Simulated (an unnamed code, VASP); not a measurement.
**TePb: VASP beside the unnamed code**

The input POSCAR:

```
TePb
1.0
    5.4984073724      0.0000000000      0.0000000000
   -2.7492036862      4.7617604648      0.0000000000
    0.0000000000      0.0000000000      6.5753564412
Pb Te
2 2
Direct
    0.3333333333      0.6666666667     -0.0620409686
    0.6666666667      0.3333333333      0.4379590314
    0.3333333333      0.6666666667      0.4370409686
    0.6666666667      0.3333333333      0.9370409686
```

Contents of INCAR.step1:

```
SYSTEM = TePb
PREC = Accurate ; ENCUT = 520
ISMEAR = 0 ; SIGMA = 0.01
LREAL = .FALSE. ; LASPH = .TRUE.
NELM = 100 ; NBANDS = 28
GGA = PE ; ALGO = Normal
EDIFF = 1E-4 ; LWAVE = .TRUE.
LCHARG = .FALSE.
```

INCAR.step2

```
SYSTEM = TePb
PREC = Accurate ; ENCUT = 520
EDIFF = 1E-6 ; ISMEAR = 0
SIGMA = 0.01 ; LREAL = .FALSE.
LASPH = .TRUE. ; NELM = 100
ALGO = Normal ; ISIF = 2
LWAVE = .FALSE. ; LCHARG = .TRUE.
METAGGA = R2SCAN ; LMIXTAU = .TRUE.
LELF = .TRUE. ; LVHAR = .TRUE.
NBANDS = 28 ; ISTART = 1
```

Contents of KPOINTS:

```
regular mesh
0
G
  6 6 4
  0 0 0
```

Input for the unnamed code:

```yaml
crystal:
  lattice:
    - [5.4984073724, 0.0, 0.0]
    - [-2.7492036862, 4.7617604648, 0.0]
    - [0.0, 0.0, 6.5753564412]
  atoms:
    - { symbol: Pb, position: [0.3333333333, 0.6666666667, -0.0620409686] }
    - { symbol: Pb, position: [0.6666666667, 0.3333333333, 0.4379590314] }
    - { symbol: Te, position: [0.3333333333, 0.6666666667, 0.4370409686] }
    - { symbol: Te, position: [0.6666666667, 0.3333333333, 0.9370409686] }
kpoints:
  mp_grid: { grid: [6, 6, 4] }
  band_path:
    path:
      - [0.0, 0.0, 0.0]
      - [0.5, 0.0, 0.0]
      - [0.3333333333, 0.3333333333, 0.0]
      - [0.0, 0.0, 0.5]
      - [0.5, 0.0, 0.5]
      - [0.3333333333, 0.3333333333, 0.5]
    npoints: 1
hamiltonian:
  xc: r2scan
scf:
  occupations: { method: fixed }
  n_extra_bands: 5
output:
  forces: true
  stress: true
  eigenvalues: true
```

Alike in both runs: task single point; functional r2SCAN; k mesh 6 × 6 × 4; no spin polarisation.

|  | VASP | unnamed code |
| --- | --- | --- |
| version | VASP 6.6.1 | unnamed code |
| potentials or method | VASP PAW PBE potentials, release 64 (Pb_d, Te) | plane waves, PAW |
| plane-wave cutoff (eV) | 520 | 500 |
| occupations | gaussian, width 0.01 eV | fixed |
| valence electrons in the cell | 40 | 60 |

```tsv
	VASP	unnamed code	unnamed code less VASP
gap on the k mesh at the Fermi level (eV)	1.38	1.38	+0.001
pressure (GPa)	0.0	0.0	+0.01
```

VASP's potentials were made for PBE, not for r2SCAN. VASP's potentials hold 40 valence electrons a cell and the unnamed code's 60, so a difference there can come from the potentials and not from the codes.

Spin-orbit coupling is off throughout.

Cost of the runs:

- unnamed code: 15 s of wall time on 2 threads of an Arm Neoverse V1, started by `dft run input.yaml --threads 2 --pin off --max-ram 2764MiB --backend cpu --events-out ev --progress --plain --runs-dir out`.

Each run was timed once on a host shared with other jobs, which can slow it. A time includes anything else that the run computed. The unnamed code was a development build. These times show the scale of the cost.
